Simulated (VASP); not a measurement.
Wanted: the native input for a VASP 6.6.1 run.

| Item | Value |
| --- | --- |
| Task | single point |
| Functional | PBE |
| Potentials or basis | VASP PAW PBE potentials, release 64 (B, P) |
| Cutoff | 500 eV |
| k mesh | 6 × 6 × 6 |
| Occupations | gaussian, width 0.05 eV |
| Spin | no spin polarisation |
| Dipole correction | no |
| Further INCAR settings | ALGO = Normal; EDIFF = 1e-06; NBANDS = 26 |

The structure of BP lies in POSCAR:

```
BP
1.0
    4.5483037310      0.0000000000      0.0000000000
    0.0000000000     -4.5483037310      0.0000000000
    0.0000000000      0.0000000000     -4.5483037310
B P
4 4
Direct
    0.0000000000      0.0000000000      0.0000000000
    0.5000000000      0.5000000000      0.0000000000
    0.5000000000      0.0000000000      0.5000000000
    0.0000000000      0.5000000000      0.5000000000
    0.7500000000      0.7500000000      0.7500000000
    0.2500000000      0.2500000000      0.7500000000
    0.2500000000      0.7500000000      0.2500000000
    0.7500000000      0.2500000000      0.2500000000
```

The input as run:

INCAR

```
PREC = Accurate
ENCUT = 500
EDIFF = 1E-6
ISMEAR = 0
SIGMA = 0.05
LREAL = F
LASPH = T
NELM = 120
ALGO = Normal
ISIF = 2
LWAVE = F
LCHARG = T
GGA = PE
LELF = T
LVHAR = T
NBANDS = 26
GGA_COMPAT = F
```

KPOINTS

```
Automatic mesh
0
Gamma
  6 6 6
```

Potentials or basis: VASP PAW PBE potentials, release 64 (B, P).

Launch:

```console
$ cat potpaw_PBE.64/B/POTCAR potpaw_PBE.64/P/POTCAR > POTCAR
$ mpirun -np 1 vasp_std > vasp.out
```

Results of the run:

The pressure is -0.2 GPa and the band gap on the k mesh is 1.25 eV.

Wall time 34 s on 1 thread of AMD EPYC 7R13 Processor (Zen 3) (shared host), peak memory 0.18 GiB.
